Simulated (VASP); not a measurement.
# Fe (P6_3/mmc) in VASP: further runs, part 2 of 2

VASP 6.6.1. Earlier steps stand in the parts before.

## 3. Electric field gradients, PBEsol (volume scaled by 1.04)

Contents of INCAR:

```
SYSTEM = Fe
PREC = Accurate
ENCUT = 520
EDIFF = 1E-8
ISMEAR = -1
SIGMA = 0.08
LREAL = .FALSE.
LASPH = .TRUE.
NELM = 60
ALGO = Normal
ISIF = 2
LWAVE = .FALSE.
LCHARG = .FALSE.
GGA = PS
LEFG = .TRUE.
NBANDS = 15
```

Contents of KPOINTS:

```
regular mesh
0
G
  17 17 10
  0 0 0
```

Contents of POSCAR:

```
Fe
1.0
    2.4661896480      0.0000000000      0.0000000000
   -1.2330948240      2.1357828857      0.0000000000
    0.0000000000      0.0000000000      3.8924920371
Fe
2
Direct
    0.3333333333      0.6666666667      0.2500000000
    0.6666666667      0.3333333333      0.7500000000
```

Potentials or basis: VASP PAW PBE potentials, release 64 (Fe).

Run with:

```sh
$ cat potpaw_PBE.64/Fe/POTCAR > POTCAR
$ mpirun -np 1 vasp_std > vasp.out
```

OUTCAR:

```text
SYSTEM = Fe
   PREC = Accurate
   ENCUT = 520
   EDIFF = 1E-8
   ISMEAR = -1
   LREAL = .FALSE.
   LASPH = .TRUE.
   NELM = 60
   ISIF = 2
   GGA = PS

 ion  position               nearest neighbor table
   1  0.333  0.667  0.250-   2 2.41   2 2.41   2 2.41   2 2.41   2 2.41   2 2.41
   2  0.667  0.333  0.750-   1 2.41   1 2.41   1 2.41   1 2.41   1 2.41   1 2.41

  LATTYP: Found a hexagonal cell.
 ALAT       =     2.4661896480
 C/A-ratio  =     1.5783425416

  Lattice vectors:

 A1 = (   2.4661896480,   0.0000000000,   0.0000000000)
 A2 = (  -1.2330948240,   2.1357828857,   0.0000000000)
 A3 = (   0.0000000000,   0.0000000000,   3.8924920371)

Analysis of symmetry for initial positions (statically):
=====================================================================
 Subroutine PRICEL returns:
 Original cell was already a primitive cell.

 Routine SETGRP: Setting up the symmetry group for a
 hexagonal supercell.

 Subroutine GETGRP returns: Found 24 space group operations
 (whereof 12 operations were pure point group operations)
 out of a pool of 24 trial point group operations.

The static configuration has the point symmetry D_3d.
 The point group associated with its full space group is D_6h.

Analysis of symmetry for dynamics (positions and initial velocities):
=====================================================================
 Subroutine PRICEL returns:
 Original cell was already a primitive cell.

 Routine SETGRP: Setting up the symmetry group for a
 hexagonal supercell.

 Subroutine GETGRP returns: Found 24 space group operations
 (whereof 12 operations were pure point group operations)
 out of a pool of 24 trial point group operations.

The dynamic configuration has the point symmetry D_3d.
 The point group associated with its full space group is D_6h.

 Subroutine INISYM returns: Found 24 space group operations
 (whereof 12 operations are pure point group operations),
 and found     1 'primitive' translations

----------------------------------------------------------------------------------------

                                     Primitive cell

  volume of cell :      20.5027

  direct lattice vectors                    reciprocal lattice vectors
     2.466189648  0.000000000  0.000000000     0.405483820  0.234106193  0.000000000
    -1.233094824  2.135782886  0.000000000     0.000000000  0.468212386  0.000000000
     0.000000000  0.000000000  3.892492037     0.000000000  0.000000000  0.256904829

  length of vectors
     2.466189648  2.466189648  3.892492037     0.468212386  0.468212386  0.256904829

  position of ions in fractional coordinates (direct lattice)
     0.333333333  0.666666667  0.250000000
     0.666666667  0.333333333  0.750000000

  ion indices of the primitive-cell ions
   primitive index   ion index
                 1           1
                 2           2

----------------------------------------------------------------------------------------

 KPOINTS: regular mesh
[... 80 lines left out ...]
   NUPDOWN=      -1.0000    fix difference up-down
   EMIN   =  10.00;   EMAX   =-10.00  energy-range for DOS
   EFERMI =   0.00;   METHOD = LEGACY
   ISMEAR =    -1;   SIGMA  =   0.08  broadening in eV -4-tet -1-fermi 0-gaus
   EFERMI_NEDOS =   21; number of points for ismear=-14 and -15
   IALGO  =     38    algorithm
   IMIX   =      4    mixing-type and parameters
     AMIX     =   0.40;   BMIX     =  1.00
     AMIX_MAG =   1.60;   BMIX_MAG =  1.00
  volume/ion in A,a.u.               =      10.25        69.18
  Fermi-wavevector in a.u.,A,eV,Ry     =   1.507224  2.848240 30.908673  2.271723
  Thomas-Fermi vector in A             =   2.617838
   LORBIT       =      0    0 simple, 1 ext, 2 COOP (PROOUT), +10 PAW based schemes
   GGA     = PS    functional components
   LHFCALC =     F    Hartree Fock is set to
   AEXX    =    0.0000 exact exchange contribution
   IVDW    =     0    specifies the selected vdW correction
   LEPSILON=     F    determine dielectric tensor
   LRPA    =     F    only Hartree local field effects (RPA)
 non-spin polarized calculation
  energy-cutoff  :      520.00
  volume of cell :       20.50
 maximum number of plane-waves:       573
   NGX =  9   NGY =  9   NGZ = 15

 number of electron      16.0000003 magnetization

 Free energy of the ion-electron system (eV)
  ---------------------------------------------------
  ext. energy  EPLUGINS =         0.00000000
  ---------------------------------------------------
  free energy    TOTEN  =       -17.85865693 eV

  energy without entropy =      -17.80234159  energy(sigma->0) =      -17.83049926

 E-fermi :   6.6756     XC(G=0): -13.9170

 val. band max:        6.6726407922   @ k =   0.2941   0.0000   0.0000
 cond. band min:       6.6758410485   @ k =   0.2941   0.0000   0.2000
 fundamental gap:      0.0032002563
 Fermi energy:         6.6756396183

 k-point     1 :       0.0000    0.0000    0.0000
  band No.  band energies     occupation
      1      -2.2488      2.00000
      2       1.7540      2.00000
      3       5.0314      2.00000
      4       5.0314      2.00000
      5       5.1680      2.00000
      6       5.4971      2.00000
      7       5.4971      2.00000
      8       5.8293      1.99995
      9       5.8293      1.99995
     10       7.2009      0.00281
     11       7.3856      0.00028
     12       7.3856      0.00028
     13      15.3862      0.00000
     14      28.4955      0.00000
[... 401 lines left out ...]
      2       3.0376      2.00000
      3       3.3675      2.00000
      4       3.5508      2.00000
      5       4.7963      2.00000
      6       5.1820      2.00000
      7       5.5654      2.00000
      8       6.2134      1.99383
      9       6.7840      0.41042
     10       7.3004      0.00081
     11       7.5976      0.00002
     12      13.9483      0.00000
     13      15.8396      0.00000
     14      19.9687      0.00000
     15      20.6833      0.00000

 [... further k-points ...]
[... 5 lines left out ...]
  --------------------------------------------------------------------------------------
  -------------------------------------------------------------------------------------
  Total       -1.6557906     -1.6557906     -1.6275045      0.0000000     -0.0000000      0.0000000
  in kB     -129.3911875   -129.3911875   -127.1807800      0.0000000     -0.0000000      0.0000000
  external PRESSURE =    -128.6543850 kB  Pullay stress =       0.0000000 kB

 VOLUME and BASIS-vectors are now :
 -----------------------------------------------------------------------------
  energy-cutoff  :      520.00
  volume of cell :       20.50
      direct lattice vectors                 reciprocal lattice vectors
     2.466189648  0.000000000  0.000000000     0.405483820  0.234106193  0.000000000
    -1.233094824  2.135782886  0.000000000     0.000000000  0.468212386  0.000000000
     0.000000000  0.000000000  3.892492037     0.000000000  0.000000000  0.256904829

 POSITION                                       TOTAL-FORCE (eV/Angst)
 -----------------------------------------------------------------------------------
     -0.00000      1.42386      0.97312         0.000000     -0.000000      0.000000
      1.23309      0.71193      2.91937        -0.000000      0.000000      0.000000
 -----------------------------------------------------------------------------------
    total drift:                                0.000000     -0.000000     -0.000000

  FREE ENERGIE OF THE ION-ELECTRON SYSTEM (eV)
  ---------------------------------------------------
  free  energy   TOTEN  =       -17.8586569306 eV

  energy  without entropy=      -17.8023415949  energy(sigma->0) =      -17.83049926

 Electric field gradients (V/A^2)
---------------------------------------------------------------------
 ion       V_xx      V_yy      V_zz      V_xy      V_xz      V_yz
---------------------------------------------------------------------
   1       3.791     3.790    -7.581    -0.001     0.000     0.000
   2       3.791     3.790    -7.581    -0.001     0.000     0.000
---------------------------------------------------------------------

 Electric field gradients after diagonalization (V/A^2)
 (convention: |V_zz| > |V_xx| > |V_yy|)
----------------------------------------------------------------------
 ion       V_xx      V_yy      V_zz     asymmetry (V_yy - V_xx)/ V_zz
----------------------------------------------------------------------
   1       3.791     3.790    -7.581       0.000
   2       3.791     3.790    -7.581       0.000
----------------------------------------------------------------------

           NMR quadrupolar parameters

 Cq : quadrupolar parameter    Cq=e*Q*V_zz/h
 eta: asymmetry parameters     (V_yy - V_xx)/ V_zz
 Q  : nuclear electric quadrupole moment in mb (millibarn)
----------------------------------------------------------------------
 ion       Cq(MHz)       eta       Q (mb)
----------------------------------------------------------------------
   1      -0.018       0.000       1.000
   2      -0.018       0.000       1.000
----------------------------------------------------------------------
```

Wall time 43 s (1 thread of Intel Xeon Platinum 8124M at 3.00GHz (Skylake/Cascade Lake), shared host); peak memory 0.17 GiB.

What came out:

```yaml
Free_energy: -17.8587 eV
Pressure: -12.9 GPa
Band_gap_on_the_k_mesh: zero (band 8 reaches 7.50 eV, above the bottom of band 9 at 5.69 eV)
```

Levels at points of the mesh, in eV from the Fermi level:
```csv
k point,band 4,band 5,band 6,band 7,band 8,band 9,band 10,band 11,band 12,band 13
"(0.00, 0.00, 0.00)",-1.64,-1.51,-1.18,-1.18,-0.85,-0.85,0.53,0.71,0.71,8.71
"(0.00, 0.00, 0.50)",-2.06,-1.76,-1.76,-1.76,-1.76,0.32,0.32,0.32,0.32,17.10
```

Electric field gradients, principal values (V/Å²):
| atom | least | middle | greatest (by size) |
| --- | --- | --- | --- |
| 1 Fe | 3.790 | 3.791 | -7.581 |
| 2 Fe | 3.790 | 3.791 | -7.581 |

Caveat: without QUAD_EFG the Cq values of the log hold for a quadrupole moment of 1 mb, not for the nuclei; the PAW data sets were made with another functional, which shifts forces and pressure a little; the run has no spin polarisation.
